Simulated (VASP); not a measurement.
Input of a VASP 6.6.1 run:

INCAR

```
  ALGO = Normal
  EDIFF = 1E-6
  ENCUT = 1340
  GGA_COMPAT = F
  ISIF = 2
  ISMEAR = 0
  LASPH = T
  LCHARG = T
  LELF = T
  LREAL = F
  LVHAR = T
  LWAVE = F
  NBANDS = 60
  NELM = 120
  PREC = Accurate
  SIGMA = 0.01
```

The input KPOINTS:

```
k-points
0
Gamma
  4 4 4
```

The input POSCAR:

```
YVO4
1.0
   -3.4843931173      3.4843931173      3.0746954603
    3.4843931173     -3.4843931173      3.0746954603
    3.4843931173      3.4843931173     -3.0746954603
Y V O
2 2 8
Direct
    0.8750000000      0.1250000000      0.7500000000
    0.1250000000      0.8750000000      0.2500000000
    0.6250000000      0.3750000000      0.2500000000
    0.3750000000      0.6250000000      0.7500000000
    0.6354122966      0.1992837407      0.4361285559
    0.3645877034      0.8007162593      0.5638714441
    0.1992837407      0.2631551848      0.5638714441
    0.8007162593      0.7368448152      0.4361285559
    0.2631551848      0.1992837407      0.0638714441
    0.7368448152      0.8007162593      0.9361285559
    0.1992837407      0.6354122966      0.9361285559
    0.8007162593      0.3645877034      0.0638714441
```

Potentials or basis: VASP PAW LDA potentials, release 64 (Y_sv, V_sv, O_h).

Command:

```sh
$ cat potpaw_LDA.64/Y_sv/POTCAR potpaw_LDA.64/V_sv/POTCAR potpaw_LDA.64/O_h/POTCAR > POTCAR
$ mpirun -np 1 vasp_std > vasp.out
```

Problem. What does it give for the largest force?

Solution. 0.175 eV/Å.

Problem. Predict the band gap on the k mesh.

Solution. 2.94 eV.

Problem. What does it give for the pressure?

Solution. 4.8 GPa.

Forces on the atoms (eV/Å):
```
Y    0.000  0.000  0.000
Y    0.000  0.000  0.000
V    0.000  0.000  0.000
V    0.000  0.000  0.000
O    0.000  0.134 -0.113
O    0.000 -0.134  0.113
O   -0.134  0.000 -0.113
O    0.134  0.000  0.113
O    0.000 -0.134 -0.113
O    0.000  0.134  0.113
O    0.134  0.000 -0.113
O   -0.134  0.000  0.113
```

Caveat: the cell stands under pressure. A k mesh can miss the band edges.

The LDA single point behind this (12 atoms in its input) took 14 min (wall time) on one MPI rank of Intel Xeon Platinum 8259CL (Skylake/Cascade Lake). The host was shared with other jobs.
